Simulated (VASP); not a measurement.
# Mo in VASP: single point with PBE

Aim: the single point of Mo with PBE.

All numbers are computed with VASP 6.6.1; they aren't measurements. Logs are shortened: lines on timing, memory, paths and dates and some standing lists are left out, and cuts for length are marked.

## Step 1: The cell of the first run

The cell holds a slab with vacuum, 4 atoms: a = 3.249 Å, b = 3.249 Å, c = 30.312 Å, α = 90.00°, β = 90.00°, γ = 90.00°.

## Step 2: Single point, PBE

Input file INCAR:

```
ALGO     = Normal         # electronic algorithm
DIPOL    = 0.5 0.5 0.716
EDIFF    = 1E-6           # SCF threshold, eV
ENCUT    = 400            # plane-wave cutoff, eV
GGA      = PE             # functional
GGA_COMPAT= F            
IDIPOL   = 3            
ISIF     = 2              # what is computed and relaxed
ISMEAR   = 1              # smearing method
LASPH    = T              # aspherical terms in the spheres
LCHARG   = T              # write CHGCAR
LDIPOL   = T            
LELF     = T              # ELF
LREAL    = F              # projectors in reciprocal space
LVACPOTAV= T            
LVHAR    = T            
LWAVE    = F              # write WAVECAR
NBANDS   = 36             # bands
NELM     = 120            # most SCF steps
NELMDL   = -8           
PREC     = Accurate       # precision mode
SIGMA    = 0.1            # smearing width, eV
```

Input file KPOINTS:

```
k-points
0
Gamma
  10 10 1
```

Input file POSCAR:

```
Mo
1.0
    3.2492474845      0.0000000000      0.0000000000
    0.0000000000      3.2492474845      0.0000000000
    0.0000000000      0.0000000000     30.3124573001
Mo
4
Direct
    0.0000000000      0.0000000000      0.6431527577
    0.5000000000      0.5000000000      0.6891733772
    1.0000000000      0.0000000000      0.7448644448
    0.5000000000      0.5000000000      0.7871401612
```

Potentials or basis: VASP PAW PBE potentials, release 64 (Mo_sv).

On the command line:

```
$ cat potpaw_PBE.64/Mo_sv/POTCAR > POTCAR
$ mpirun -np 1 vasp_std > vasp.out
```

OUTCAR:

```text
EDIFF = 1E-6
   ENCUT = 400
   GGA = PE
   ISIF = 2
   ISMEAR = 1
   LASPH = T
   LREAL = F
   NELM = 120
   NELMDL = -8
   PREC = Accurate

 ion  position               nearest neighbor table
   1  0.000  0.000  0.643-   2 2.69   2 2.69   2 2.69   2 2.69   3 3.08
   2  0.500  0.500  0.689-   1 2.69   1 2.69   1 2.69   1 2.69   3 2.85   3 2.85   3 2.85   3 2.85
                             4 2.97
   3  0.000  0.000  0.745-   4 2.63   4 2.63   4 2.63   4 2.63   2 2.85   2 2.85   2 2.85   2 2.85
                             1 3.08
   4  0.500  0.500  0.787-   3 2.63   3 2.63   3 2.63   3 2.63   2 2.97

  LATTYP: Found a simple tetragonal cell.
 ALAT       =     3.2492474845
 C/A-ratio  =     9.3290700215

  Lattice vectors:

 A1 = (   3.2492474845,   0.0000000000,   0.0000000000)
 A2 = (   0.0000000000,   3.2492474845,   0.0000000000)
 A3 = (   0.0000000000,   0.0000000000,  30.3124573001)

Analysis of symmetry for initial positions (statically):
=====================================================================
 Subroutine PRICEL returns:
 Original cell was already a primitive cell.

 Routine SETGRP: Setting up the symmetry group for a
 simple tetragonal supercell.

 Subroutine GETGRP returns: Found  8 space group operations
 (whereof  8 operations were pure point group operations)
 out of a pool of 16 trial point group operations.

The static configuration has the point symmetry C_4v.

Analysis of symmetry for dynamics (positions and initial velocities):
=====================================================================
 Subroutine PRICEL returns:
 Original cell was already a primitive cell.

 Routine SETGRP: Setting up the symmetry group for a
 simple tetragonal supercell.

 Subroutine GETGRP returns: Found  8 space group operations
 (whereof  8 operations were pure point group operations)
 out of a pool of 16 trial point group operations.

The dynamic configuration has the point symmetry C_4v.

 Subroutine INISYM returns: Found  8 space group operations
 (whereof  8 operations are pure point group operations),
 and found     1 'primitive' translations

----------------------------------------------------------------------------------------

                                     Primitive cell

  volume of cell :     320.0271

  direct lattice vectors                    reciprocal lattice vectors
     3.249247485  0.000000000  0.000000000     0.307763568  0.000000000  0.000000000
     0.000000000  3.249247485  0.000000000     0.000000000  0.307763568  0.000000000
     0.000000000  0.000000000 30.312457300     0.000000000  0.000000000  0.032989737
[... 91 lines left out ...]
   ISYM   =      2    0-nonsym 1-usesym 2-fastsym
   POTIM  = 0.5000    time-step for ionic-motion
   TEBEG  =    0.0;   TEEND  =   0.0 temperature during run
   PSTRESS=    0.0 pullay stress
   NELECT =      56.0000    total number of electrons
   NUPDOWN=      -1.0000    fix difference up-down
   EMIN   =  10.00;   EMAX   =-10.00  energy-range for DOS
   EFERMI =   0.00;   METHOD = LEGACY
   ISMEAR =     1;   SIGMA  =   0.10  broadening in eV -4-tet -1-fermi 0-gaus
   EFERMI_NEDOS =   21; number of points for ismear=-14 and -15
   IALGO  =     38    algorithm
   IMIX   =      4    mixing-type and parameters
     AMIX     =   0.40;   BMIX     =  1.00
     AMIX_MAG =   1.60;   BMIX_MAG =  1.00
  volume/ion in A,a.u.               =      80.01       539.91
  Fermi-wavevector in a.u.,A,eV,Ry     =   0.915676  1.730377 11.407981  0.838463
  Thomas-Fermi vector in A             =   2.040445
   LORBIT       =      0    0 simple, 1 ext, 2 COOP (PROOUT), +10 PAW based schemes
   GGA     = PE    functional components
   LHFCALC =     F    Hartree Fock is set to
   AEXX    =    0.0000 exact exchange contribution
   IVDW    =     0    specifies the selected vdW correction
   LEPSILON=     F    determine dielectric tensor
   LRPA    =     F    only Hartree local field effects (RPA)
 non-spin polarized calculation
 Methfessel and Paxton  Order N= 1 SIGMA  =   0.10
  energy-cutoff  :      400.00
  volume of cell :      320.03
 maximum number of plane-waves:      5853
 NGX is ok and might be reduce to    24

 dipolmoment           0.000000      0.000000     -0.001164 electrons x Angstroem

 number of electron      56.0000000 magnetization

 dipolmoment           0.000000      0.000000      0.006546 electrons x Angstroem

 Free energy of the ion-electron system (eV)
  ---------------------------------------------------
  ext. energy  EPLUGINS =         0.00000000
  ---------------------------------------------------
  free energy    TOTEN  =       -39.46269484 eV

  energy without entropy =      -39.46097210  energy(sigma->0) =      -39.46212059

 E-fermi :  -0.6329     XC(G=0):  -3.4163

 val. band max:       -0.6403438806   @ k =   0.5000   0.2000   0.0000
 cond. band min:      -0.6273917217   @ k =   0.5000   0.1000   0.0000
 fundamental gap:      0.0129521590
 Fermi energy:        -0.6328963612

 k-point     1 :       0.0000    0.0000    0.0000
  band No.  band energies     occupation
      1     -61.5524      2.00000
      2     -61.4281      2.00000
      3     -61.1413      2.00000
      4     -61.0434      2.00000
      5     -35.7916      2.00000
      6     -35.7916      2.00000
[... 808 lines left out ...]
     35       1.9513      0.00000
     36       1.9618      0.00000

------------------------ aborting loop because EDIFF is reached ----------------------------------------

  FORCE on cell =-STRESS in cart. coord.  units (eV):
  Direction    XX          YY          ZZ          XY          YZ          ZX
  --------------------------------------------------------------------------------------
  -------------------------------------------------------------------------------------
  Total       -7.6986334     -7.6986334     -2.1884916      0.0000000      0.0000000      0.0000000
  in kB      -38.5422883    -38.5422883    -10.9564215      0.0000000      0.0000000      0.0000000
  external PRESSURE =     -29.3469994 kB  Pullay stress =       0.0000000 kB

 VOLUME and BASIS-vectors are now :
 -----------------------------------------------------------------------------
  energy-cutoff  :      400.00
  volume of cell :      320.03
      direct lattice vectors                 reciprocal lattice vectors
     3.249247485  0.000000000  0.000000000     0.307763568  0.000000000  0.000000000
     0.000000000  3.249247485  0.000000000     0.000000000  0.307763568  0.000000000
     0.000000000  0.000000000 30.312457300     0.000000000  0.000000000  0.032989737

 POSITION                                       TOTAL-FORCE (eV/Angst)
 -----------------------------------------------------------------------------------
      0.00000      0.00000     19.49554         0.000000      0.000000      1.174573
      1.62462      1.62462     20.89054         0.000000      0.000000     -1.120646
      0.00000      0.00000     22.57867         0.000000      0.000000     -0.016382
      1.62462      1.62462     23.86015         0.000000      0.000000     -0.037545
 -----------------------------------------------------------------------------------
    total drift:                                0.000000     -0.000000      0.000338

  FREE ENERGIE OF THE ION-ELECTRON SYSTEM (eV)
  ---------------------------------------------------
  free  energy   TOTEN  =       -39.4626948409 eV

  energy  without entropy=      -39.4609720995  energy(sigma->0) =      -39.46212059

 vacuum level on the upper side and lower side of the slab         3.267         3.155
```

stdout:

```text
POSCAR found type information on POSCAR Mo
 POSCAR found :  1 types and       4 ions
 scaLAPACK will be used
 LDA part: xc-table for (Slater+PW92), standard interpolation
 POSCAR, INCAR and KPOINTS ok, starting setup
 FFT: planning ... GRIDC
 FFT: planning ... GRID_SOFT
 FFT: planning ... GRID
 WAVECAR not read
 entering main loop
 -----------------------------------------------------------------------------
|                                                                             |
|           W    W    AA    RRRRR   N    N  II  N    N   GGGG   !!!           |
|           W    W   A  A   R    R  NN   N  II  NN   N  G    G  !!!           |
|           W    W  A    A  R    R  N N  N  II  N N  N  G       !!!           |
|           W WW W  AAAAAA  RRRRR   N  N N  II  N  N N  G  GGG   !            |
|           WW  WW  A    A  R   R   N   NN  II  N   NN  G    G                |
|           W    W  A    A  R    R  N    N  II  N    N   GGGG   !!!           |
|                                                                             |
|     Did not find any points to average over, which means that no vacuum     |
|     field-free region was found. Please increase the size of  your cell     |
|     in the dimension of the dipole correction to obtain accurate            |
|     workfunction values.                                                    |
|                                                                             |
 -----------------------------------------------------------------------------
```

Run time: 5.3 min. Hardware: 1 thread of Intel Xeon 8481C, shared host; peak memory 0.4 GiB.

What came out:

| Property | Result |
| --- | --- |
| Free energy | -39.4627 eV |
| Largest force | 1.175 eV/Å |
| Band gap on the k mesh | zero (bands 28 and 29 overlap by 1.41 eV) |

Forces on the atoms (eV/Å):
```
Mo   0.000  0.000  1.175
Mo   0.000  0.000 -1.121
Mo   0.000  0.000 -0.016
Mo   0.000  0.000 -0.038
```
